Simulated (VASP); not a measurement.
# Ga5P6 in VASP: relaxation of the atoms with PBE

Aim: the relaxation of the atoms of Ga5P6 with PBE.

Everything below comes from runs of VASP 6.6.1. Logs are shortened: lines on timing, memory, paths and dates and some standing lists are left out, and cuts for length are marked.

### Step 1. The cell of the first run

The cell holds a slab with vacuum, 11 atoms: a = 3.893 Å, b = 3.893 Å, c = 28.763 Å, α = 90.00°, β = 90.00°, γ = 90.00°.

### Step 2. Relaxation of the atoms, PBE

File INCAR:

```
PREC     = Accurate       # precision mode
ENCUT    = 520            # plane-wave cutoff, eV
EDIFF    = 1E-6           # SCF threshold, eV
ISMEAR   = 0              # smearing method
SIGMA    = 0.05           # smearing width, eV
LREAL    = False          # projectors in reciprocal space
LASPH    = True           # aspherical terms in the spheres
NELM     = 100            # most SCF steps
ALGO     = Normal         # electronic algorithm
ISIF     = 2              # what is computed and relaxed
LWAVE    = False          # write WAVECAR
LCHARG   = False          # write CHGCAR
LDIPOL   = True         
IDIPOL   = 3            
DIPOL    = 0.5 0.5 0.500
GGA      = PE             # functional
IBRION   = 2              # ionic algorithm
NSW      = 80             # ionic steps
EDIFFG   = -0.02          # ionic threshold
KPAR     = 2
```

File KPOINTS:

```
Automatic mesh
0
Gamma
  7 7 1
```

File POSCAR:

```
Ga5P6
1.0
    3.8926748890      0.0000000000      0.0000000000
    0.0000000000      3.8926748890      0.0000000000
    0.0000000000      0.0000000000     28.7626840549
P Ga
6 5
Direct
    0.0000000000      0.5000000000      0.2607545244
    0.5000000000      0.0000000000      0.3564527146
    0.0000000000      0.5000000000      0.4521509049
    0.5000000000      0.0000000000      0.5478490951
    0.0000000000      0.5000000000      0.6435472854
    0.5000000000      0.0000000000      0.7392454756
    0.5000000000      0.5000000000      0.3086036195
    0.0000000000      0.0000000000      0.4043018097
    0.5000000000      0.5000000000      0.5000000000
    0.0000000000      0.0000000000      0.5956981903
    0.5000000000      0.5000000000      0.6913963805
```

Potentials or basis: VASP PAW PBE potentials, release 64 (P, Ga_d).

Run with:

```bash
$ cat potpaw_PBE.64/P/POTCAR potpaw_PBE.64/Ga_d/POTCAR > POTCAR
$ mpirun -np 2 vasp_std > vasp.out
```

OUTCAR:

```text
PREC = Accurate
   ENCUT = 520
   EDIFF = 1E-6
   ISMEAR = 0
   LREAL = False
   LASPH = True
   NELM = 100
   ISIF = 2
   GGA = PE
   IBRION = 2
   NSW = 80
   EDIFFG = -0.02

 ion  position               nearest neighbor table
   1  0.000  0.500  0.261-   7 2.38   7 2.38
   2  0.500  0.000  0.356-   8 2.38   8 2.38   7 2.38   7 2.38
   3  0.000  0.500  0.452-   9 2.38   9 2.38   8 2.38   8 2.38
   4  0.500  0.000  0.548-   9 2.38   9 2.38  10 2.38  10 2.38
   5  0.000  0.500  0.644-  10 2.38  10 2.38  11 2.38  11 2.38
   6  0.500  0.000  0.739-  11 2.38  11 2.38
   7  0.500  0.500  0.309-   1 2.38   1 2.38   2 2.38   2 2.38
   8  0.000  0.000  0.404-   2 2.38   2 2.38   3 2.38   3 2.38
   9  0.500  0.500  0.500-   3 2.38   4 2.38   4 2.38   3 2.38
  10  0.000  0.000  0.596-   5 2.38   5 2.38   4 2.38   4 2.38
  11  0.500  0.500  0.691-   6 2.38   6 2.38   5 2.38   5 2.38

  LATTYP: Found a simple tetragonal cell.
 ALAT       =     3.8926748890
 C/A-ratio  =     7.3889253213

  Lattice vectors:

 A1 = (   3.8926748890,   0.0000000000,   0.0000000000)
 A2 = (   0.0000000000,   3.8926748890,   0.0000000000)
 A3 = (   0.0000000000,   0.0000000000,  28.7626840549)

Analysis of symmetry for initial positions (statically):
=====================================================================
 Subroutine PRICEL returns:
 Original cell was already a primitive cell.

 Routine SETGRP: Setting up the symmetry group for a
 simple tetragonal supercell.

 Subroutine GETGRP returns: Found  8 space group operations
 (whereof  8 operations were pure point group operations)
 out of a pool of 16 trial point group operations.

The static configuration has the point symmetry D_2d.

Analysis of symmetry for dynamics (positions and initial velocities):
=====================================================================
 Subroutine PRICEL returns:
 Original cell was already a primitive cell.

 Routine SETGRP: Setting up the symmetry group for a
 simple tetragonal supercell.

 Subroutine GETGRP returns: Found  8 space group operations
 (whereof  8 operations were pure point group operations)
 out of a pool of 16 trial point group operations.

The dynamic configuration has the point symmetry D_2d.

 Subroutine INISYM returns: Found  8 space group operations
 (whereof  8 operations are pure point group operations),
 and found     1 'primitive' translations

----------------------------------------------------------------------------------------

                                     Primitive cell

  volume of cell :     435.8386

  direct lattice vectors                    reciprocal lattice vectors
     3.892674889  0.000000000  0.000000000     0.256892761  0.000000000  0.000000000
     0.000000000  3.892674889  0.000000000     0.000000000  0.256892761  0.000000000
     0.000000000  0.000000000 28.762684055     0.000000000  0.000000000  0.034767270

  length of vectors
     3.892674889  3.892674889 28.762684055     0.256892761  0.256892761  0.034767270

  position of ions in fractional coordinates (direct lattice)
     0.000000000  0.500000000  0.260754524
     0.500000000  0.000000000  0.356452715
     0.000000000  0.500000000  0.452150905
     0.500000000  0.000000000  0.547849095
     0.000000000  0.500000000  0.643547285
     0.500000000  0.000000000  0.739245476
     0.500000000  0.500000000  0.308603619
     0.000000000  0.000000000  0.404301810
     0.500000000  0.500000000  0.500000000
     0.000000000  0.000000000  0.595698190
     0.500000000  0.500000000  0.691396381

  ion indices of the primitive-cell ions
   primitive index   ion index
                 1           1
                 2           2
                 3           3
                 4           4
                 5           5
                 6           6
                 7           7
                 8           8
                 9           9
                10          10
[... 36 lines left out ...]
  0.428571  0.142857  0.000000      8.000000
  0.285714  0.285714  0.000000      4.000000
  0.428571  0.285714  0.000000      8.000000
  0.428571  0.428571  0.000000      4.000000
   k-points           NKPTS =     10   k-points in BZ     NKDIM =     10   number of bands    NBANDS=     57
   number of dos      NEDOS =    301   number of ions     NIONS =     11
   total plane-waves  NPLWV = 194400
   dimension x,y,z NGX =    30 NGY =   30 NGZ =  216
   dimension x,y,z NGXF=    60 NGYF=   60 NGZF=  432
   ions per type =               6   5
   NGX,Y,Z   is equivalent  to a cutoff of  12.81, 12.81, 12.48 a.u.
   NGXF,Y,Z  is equivalent  to a cutoff of  25.62, 25.62, 24.97 a.u.
 SYSTEM =  unknown system
   PREC   = accura    normal or accurate (medium, high low for compatibility)
   ISTART =      0    job   : 0-new  1-cont  2-samecut
   ICHARG =      2    charge: 1-file 2-atom 10-const
   ISPIN  =      1    spin polarized calculation?
   LNONCOLLINEAR =      F non collinear calculations
   LSORBIT =      F    spin-orbit coupling
   LASPH  =      T    aspherical Exc in radial PAW
   ENCUT  =  520.0 eV  38.22 Ry    6.18 a.u.   7.24  7.24 53.48*2*pi/ulx,y,z
   NELM   =    100;   NELMIN=  2; NELMDL= -5     # of ELM steps
   EDIFF  = 0.1E-05   stopping-criterion for ELM
   LREAL  =      F    real-space projection
   EDIFFG = -.2E-01   stopping-criterion for IOM
   NSW    =     80    number of steps for IOM
   IBRION =      2    ionic relax: 0-MD 1-quasi-New 2-CG
   NFREE  =      1    steps in history (QN), initial steepest desc. (CG)
   ISIF   =      2    stress and relaxation
   ISYM   =      2    0-nonsym 1-usesym 2-fastsym
   POTIM  = 0.5000    time-step for ionic-motion
   TEBEG  =    0.0;   TEEND  =   0.0 temperature during run
   PSTRESS=    0.0 pullay stress
   NELECT =      95.0000    total number of electrons
   NUPDOWN=      -1.0000    fix difference up-down
   EMIN   =  10.00;   EMAX   =-10.00  energy-range for DOS
   EFERMI =   0.00;   METHOD = LEGACY
   ISMEAR =     0;   SIGMA  =   0.05  broadening in eV -4-tet -1-fermi 0-gaus
   EFERMI_NEDOS =   21; number of points for ismear=-14 and -15
   IALGO  =     38    algorithm
   IMIX   =      4    mixing-type and parameters
     AMIX     =   0.40;   BMIX     =  1.00
     AMIX_MAG =   1.60;   BMIX_MAG =  1.00
  volume/ion in A,a.u.               =      39.62       267.38
  Fermi-wavevector in a.u.,A,eV,Ry     =   0.985237  1.861828 13.207071  0.970692
  Thomas-Fermi vector in A             =   2.116529
   LORBIT       =      0    0 simple, 1 ext, 2 COOP (PROOUT), +10 PAW based schemes
   GGA     = PE    functional components
   LHFCALC =     F    Hartree Fock is set to
   AEXX    =    0.0000 exact exchange contribution
   IVDW    =     0    specifies the selected vdW correction
   LEPSILON=     F    determine dielectric tensor
   LRPA    =     F    only Hartree local field effects (RPA)
 conjugate gradient relaxation of ions
 non-spin polarized calculation
 Gauss-broadening in eV      SIGMA  =   0.05
  energy-cutoff  :      520.00
  volume of cell :      435.84
 maximum number of plane-waves:     11766
 NGX is ok and might be reduce to    30

--------------------------------------- Ionic step        1  -------------------------------------------

 number of electron      94.9999963 magnetization

 Free energy of the ion-electron system (eV)
  ---------------------------------------------------
  ext. energy  EPLUGINS =         0.00000000
  ---------------------------------------------------
  free energy    TOTEN  =       -47.25624404 eV

  energy without entropy =      -47.24510274  energy(sigma->0) =      -47.25067339

------------------------ aborting loop because EDIFF is reached ----------------------------------------

  FORCE on cell =-STRESS in cart. coord.  units (eV):
  Direction    XX          YY          ZZ          XY          YZ          ZX
  --------------------------------------------------------------------------------------
  -------------------------------------------------------------------------------------
  Total       -2.7963530     -2.7963530     -0.1223003      0.0000000      0.0000000      0.0000000
  in kB      -10.2796160    -10.2796160     -0.4495855      0.0000000      0.0000000      0.0000000
  external PRESSURE =      -7.0029392 kB  Pullay stress =       0.0000000 kB
[... 167 lines left out ...]
--------------------------------------- Ionic step        5  -------------------------------------------

 number of electron      94.9999972 magnetization

 dipolmoment           0.000000      0.000000     -0.000000 electrons x Angstroem

------------------------ aborting loop because EDIFF is reached ----------------------------------------

  FORCE on cell =-STRESS in cart. coord.  units (eV):
  Direction    XX          YY          ZZ          XY          YZ          ZX
  --------------------------------------------------------------------------------------
  -------------------------------------------------------------------------------------
  Total       -2.3862909     -2.3862909     -0.0414478      0.0000000     -0.0000000      0.0000000
  in kB       -8.7721953     -8.7721953     -0.1523655      0.0000000     -0.0000000      0.0000000
  external PRESSURE =      -5.8989187 kB  Pullay stress =       0.0000000 kB
[... 32 lines left out ...]
--------------------------------------- Ionic step        6  -------------------------------------------

 number of electron      94.9999972 magnetization

 dipolmoment           0.000000      0.000000      0.000000 electrons x Angstroem

 Free energy of the ion-electron system (eV)
  ---------------------------------------------------
  ext. energy  EPLUGINS =         0.00000000
  ---------------------------------------------------
  free energy    TOTEN  =       -47.27584802 eV

  energy without entropy =      -47.26297568  energy(sigma->0) =      -47.26941185

 E-fermi :  -0.8083     XC(G=0):  -5.6799

 val. band max:       -0.8233518553   @ k =   0.4286   0.2857   0.0000
 cond. band min:      -0.8055841352   @ k =   0.0000   0.0000   0.0000
 fundamental gap:      0.0177677201
 Fermi energy:        -0.8082993907

 k-point     1 :       0.0000    0.0000    0.0000
  band No.  band energies     occupation
      1     -15.3252      2.00000
      2     -15.2331      2.00000
      3     -15.2331      2.00000
      4     -15.2288      2.00000
      5     -15.2120      2.00000
      6     -15.1833      2.00000
[... 589 lines left out ...]
     56       3.1657      0.00000
     57       3.3321      0.00000

------------------------ aborting loop because EDIFF is reached ----------------------------------------

 vacuum level on the upper side and lower side of the slab       (xc-potential included)        -0.019        -0.019

  FORCE on cell =-STRESS in cart. coord.  units (eV):
  Direction    XX          YY          ZZ          XY          YZ          ZX
  --------------------------------------------------------------------------------------
  -------------------------------------------------------------------------------------
  Total       -2.3537824     -2.3537824      0.0016580      0.0000000     -0.0000000      0.0000000
  in kB       -8.6526915     -8.6526915      0.0060950      0.0000000     -0.0000000      0.0000000
  external PRESSURE =      -5.7664293 kB  Pullay stress =       0.0000000 kB
[... 26 lines left out ...]
  FREE ENERGIE OF THE ION-ELECTRON SYSTEM (eV)
  ---------------------------------------------------
  free  energy   TOTEN  =       -47.2758480233 eV

  energy  without entropy=      -47.2629756802  energy(sigma->0) =      -47.26941185

 reached required accuracy - stopping structural energy minimisation

 vacuum level on the upper side and lower side of the slab         5.436         5.436
```

Run time: 7.4 min. Hardware: 2 MPI ranks of Intel Xeon 6975P-C (Granite Rapids), shared host; peak memory 0.58 GiB.

Results:

- Free energy: -47.2758 eV
- Energy gained by relaxing: 1.8 meV/atom
- Ionic steps: 6
- Largest force after relaxing: 0.018 eV/Å
- Band gap on the k mesh: zero (an odd number of electrons rules out a gap without spin polarisation)

Forces in eV/Å, atoms in the order of the input:
```
P    0.000  0.000  0.003
P    0.000  0.000 -0.001
P    0.000  0.000 -0.005
P    0.000  0.000  0.005
P    0.000  0.000  0.001
P    0.000  0.000 -0.003
Ga   0.000  0.000  0.006
Ga   0.000  0.000 -0.018
Ga   0.000  0.000  0.000
Ga   0.000  0.000  0.018
Ga   0.000  0.000 -0.006
```

The path:
```
step  energy change (eV)  largest force (eV/Å)  pressure (GPa)
   1              0.0000                0.3782           -0.70
   2             -0.0170                0.1273           -0.64
   3             -0.0188                0.0586           -0.61
   4             -0.0193                0.0304           -0.60
   5             -0.0194                0.0374           -0.59
   6             -0.0196                0.0179           -0.58
```

Final structure:
```
CELL_PARAMETERS angstrom
3.89267 0.00000 0.00000
0.00000 3.89267 0.00000
0.00000 0.00000 28.76268
ATOMIC_POSITIONS crystal
P 0.00000 0.50000 0.26151
P 0.50000 0.00000 0.35684
P 0.00000 0.50000 0.45212
P 0.50000 0.00000 0.54788
P 0.00000 0.50000 0.64316
P 0.50000 0.00000 0.73849
Ga 0.50000 0.50000 0.30762
Ga 0.00000 0.00000 0.40393
Ga 0.50000 0.50000 0.50000
Ga 0.00000 0.00000 0.59607
Ga 0.50000 0.50000 0.69238
```

Caveat: an odd number of electrons without spin polarisation forces a metal; a magnetic or distorted state may lie lower.
